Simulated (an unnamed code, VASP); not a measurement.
Al8H: VASP beside the unnamed code

```
Al H
1.0
     5.71430    0.00000    0.00000
     0.00000    8.08124    0.00000
     0.00000    0.00000   22.24380
Al H
16 2
Cartesian
  1.4286 2.0203 4.0000
  1.4286 6.0609 4.0000
  4.2857 2.0203 4.0000
  4.2857 6.0609 4.0000
  0.0000 0.0000 5.4286
  0.0000 4.0406 5.4286
  2.8572 0.0000 5.4286
  2.8572 4.0406 5.4286
  1.4286 2.0203 6.9016
  1.4286 6.0609 6.9016
  4.2857 2.0203 6.9016
  4.2857 6.0609 6.9016
  0.0000 0.0000 8.2438
  0.0000 4.0406 8.2438
  2.8572 0.0000 8.2438
  2.8572 4.0406 8.2438
  4.2857 -0.3750 9.6538
  4.2857 0.3750 9.6538
```

Alike in both runs: task single point; functional PBE; k mesh 5 × 4 × 1; occupations gaussian, width 0.1 eV; no spin polarisation.

```csv
,VASP,unnamed code
version,VASP 6.6.1,unnamed code
potentials or method,"VASP PAW PBE potentials, release 64 (Al, H)","scalar-relativistic, plane waves, PAW"
plane-wave cutoff (eV),520,420
valence electrons in the cell,50,50
```

The unnamed code gave:

| Quantity | Value |
| --- | --- |
| gap on the k mesh at the Fermi level (eV) | none |
| rms of the force components (eV/Å) | 0.418 |
| work function, face that differs most (eV) | 4.14 |

Task: Estimate VASP's values.

Result: gap on the k mesh at the Fermi level (eV): none; rms of the force components (eV/Å): 0.416; work function, face that differs most (eV): 4.15.

Atom by atom the forces differ by 0.002 eV/Å (rms over components). A gap of «none» marks a metal or a gap that the smearing closes.

Run times:

- unnamed code: 30 s of wall time on 1 thread of an Intel Xeon Platinum 8259CL (Skylake/Cascade Lake), started by `dft run input.yaml --threads 1 --pin off --max-ram 3072MiB --backend cpu --events-out ev --progress --plain --runs-dir out`.

Each run was timed once on a host shared with other jobs, which can slow it. A time includes anything else that the run computed. The unnamed code was a development build. These times show the scale of the cost.
